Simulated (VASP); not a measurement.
Input of a VASP 6.6.1 run:

Contents of INCAR:

```
PREC = Accurate
ENCUT = 400
EDIFF = 1E-6
ISMEAR = -1
SIGMA = 0.1
LREAL = False
LASPH = True
NELM = 120
ALGO = Normal
ISIF = 2
LWAVE = False
LCHARG = True
GGA = RP
LELF = True
LVHAR = True
NBANDS = 30
GGA_COMPAT = False
```

File KPOINTS:

```
Automatic mesh
0
Gamma
  5 3 4
  0.5 0.5 0.5
```

File POSCAR:

```
YH3Pb2
1.0
    3.9003460000     -0.0007850000     -0.0341360000
    1.9517600000     -8.0883620000      0.1084990000
    0.0364020000      0.0662460000     -4.2235850000
H Pb Y
3 2 1
Direct
    0.0046370000      0.9923270000      0.0058100000
    0.2379130000      0.5700520000      0.9981700000
    0.7821630000      0.4426510000      0.9935160000
    0.0905410000      0.7949850000      0.0067370000
    0.8972530000      0.2149680000      0.9731290000
    0.6426010000      0.7285360000      0.4930420000
```

Potentials or basis: VASP PAW PBE potentials, release 64 (H, Pb_d, Y_sv).

Run with:

```sh
$ cat potpaw_PBE.64/H/POTCAR potpaw_PBE.64/Pb_d/POTCAR potpaw_PBE.64/Y_sv/POTCAR > POTCAR
$ mpirun -np 1 vasp_std > vasp.out
```

(1) What does it give for the pressure?

(2) Estimate the band gap on the k mesh.

(3) Estimate the largest force.

## Answers

(1) 9.4 GPa.

(2) zero (bands 21 and 22 overlap by 0.74 eV).

(3) 2.907 eV/Å.

Caveat: the k points lie up to 0.37 Å⁻¹ apart, too coarse for converged energies and pressures of a metal; the PAW data sets were made with another functional, which shifts forces and pressure a little; spin-orbit coupling is left out, which moves the levels of the heavy elements.

Run time: the RPBE single point behind this (6 atoms in its input) took 2 min on one MPI rank of Intel Xeon (Emerald Rapids). The host was shared with other jobs, which can slow a run.
